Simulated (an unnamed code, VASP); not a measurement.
# Mg16CO: VASP beside the unnamed code

INCAR

```
ALGO = Fast
DIPOL = 0.5 0.5 0.329
EDIFF = 1E-6
ENCUT = 520
GGA = PE
IDIPOL = 3
ISIF = 2
ISMEAR = 0
IVDW = 12
LASPH = T
LCHARG = T
LDIPOL = T
LELF = T
LREAL = Auto
LVACPOTAV = T
LVHAR = T
LWAVE = F
NBANDS = 36
NELM = 80
PREC = Accurate
SIGMA = 0.1
```

File KPOINTS:

```
k-points
0
Gamma
  6 6 1
```

File POSCAR:

```
Mg16CO
1.0
    6.3015062463      0.0000000000      0.0000000000
   -3.1507531232      5.4572644914      0.0000000000
    0.0000000000      0.0000000000     26.3584034914
Mg O C
16 1 1
Direct
    0.3333333333      0.1666666667      0.1517542594
    0.3333333333      0.6666666667      0.1517542594
    0.8333333333      0.1666666667      0.1517542594
    0.8333333333      0.6666666667      0.1517542594
    0.1666666667      0.3333333333      0.2475244132
    0.1666666667      0.8333333333      0.2475244132
    0.6666666667      0.3333333333      0.2475244132
    0.6666666667      0.8333333333      0.2475244132
    0.3333333333      0.1666666667      0.3421844648
    0.3333333333      0.6666666667      0.3421844648
    0.8333333333      0.1666666667      0.3421844648
    0.8333333333      0.6666666667      0.3421844648
    0.1666666667      0.3333333333      0.4404061686
    0.1666666667      0.8333333333      0.4404061686
    0.6666666667      0.3333333333      0.4404061686
    0.6666666667      0.8333333333      0.4404061686
    0.5000000000      0.5000000000      0.5769850020
    0.5000000000      0.5000000000      0.6206143516
```

Input for the unnamed code:

```yaml
crystal:
  lattice:
    - [6.3015062463, 0.0, 0.0]
    - [-3.1507531232, 5.4572644914, 0.0]
    - [0.0, 0.0, 26.3584034914]
  atoms:
    - { symbol: Mg, position: [0.3333333333, 0.1666666667, 0.1517542594] }
    - { symbol: Mg, position: [0.3333333333, 0.6666666667, 0.1517542594] }
    - { symbol: Mg, position: [0.8333333333, 0.1666666667, 0.1517542594] }
    - { symbol: Mg, position: [0.8333333333, 0.6666666667, 0.1517542594] }
    - { symbol: Mg, position: [0.1666666667, 0.3333333333, 0.2475244132] }
    - { symbol: Mg, position: [0.1666666667, 0.8333333333, 0.2475244132] }
    - { symbol: Mg, position: [0.6666666667, 0.3333333333, 0.2475244132] }
    - { symbol: Mg, position: [0.6666666667, 0.8333333333, 0.2475244132] }
    - { symbol: Mg, position: [0.3333333333, 0.1666666667, 0.3421844648] }
    - { symbol: Mg, position: [0.3333333333, 0.6666666667, 0.3421844648] }
    - { symbol: Mg, position: [0.8333333333, 0.1666666667, 0.3421844648] }
    - { symbol: Mg, position: [0.8333333333, 0.6666666667, 0.3421844648] }
    - { symbol: Mg, position: [0.1666666667, 0.3333333333, 0.4404061686] }
    - { symbol: Mg, position: [0.1666666667, 0.8333333333, 0.4404061686] }
    - { symbol: Mg, position: [0.6666666667, 0.3333333333, 0.4404061686] }
    - { symbol: Mg, position: [0.6666666667, 0.8333333333, 0.4404061686] }
    - { symbol: O, position: [0.5, 0.5, 0.576985002] }
    - { symbol: C, position: [0.5, 0.5, 0.6206143516] }
basis:
  ecutwfc: 420
kpoints:
  mp_grid: { grid: [6, 6, 1] }
hamiltonian:
  xc: pbe
  dispersion: d3bj
scf:
  occupations: { method: gaussian, width: 0.1 }
output:
  forces: true
  eigenvalues: true
efield:
  axis: 3
  dipole_correction: true
  ramp_width: 0.04
```

Alike in both runs: task single point; functional PBE; dispersion D3(BJ); k mesh 6 × 6 × 1; occupations gaussian, width 0.1 eV; no spin polarisation.

```csv
,VASP,unnamed code
version,VASP 6.6.1,unnamed code
potentials or method,"VASP PAW PBE potentials, release 64 (Mg, O, C)","scalar-relativistic, plane waves, PAW"
plane-wave cutoff (eV),520,420
valence electrons in the cell,42,170
```

```tsv
	VASP	unnamed code	unnamed code less VASP
gap on the k mesh at the Fermi level (eV)	none	none	-
rms of the force components (eV/Å)	0.146	0.302	+0.1565
work function, face that differs most (eV)	3.93	3.94	+0.016
```

Atom by atom the forces differ by 0.161 eV/Å (rms over components). A gap of «none» marks a metal or a gap that the smearing closes. One of these differences is far larger than is usual between the two programs; its cause wasn't traced. VASP's potentials hold 42 valence electrons a cell and the unnamed code's 170, so a difference there can come from the potentials and not from the codes.

Noted on VASP's run: the standard files for N, O and F lose accuracy on very short bonds.

Time and hardware:

- unnamed code: 15 s of wall time on 4 threads of an Intel Xeon Platinum 8259CL (Skylake/Cascade Lake), started by `dft run input.yaml --threads 4 --pin off --max-ram 12288MiB --backend cpu --events-out ev --progress --plain --runs-dir out`.

Each run was timed once on a shared host, so it is rough. A run may also have computed things that aren't shown. The unnamed code was a development build.
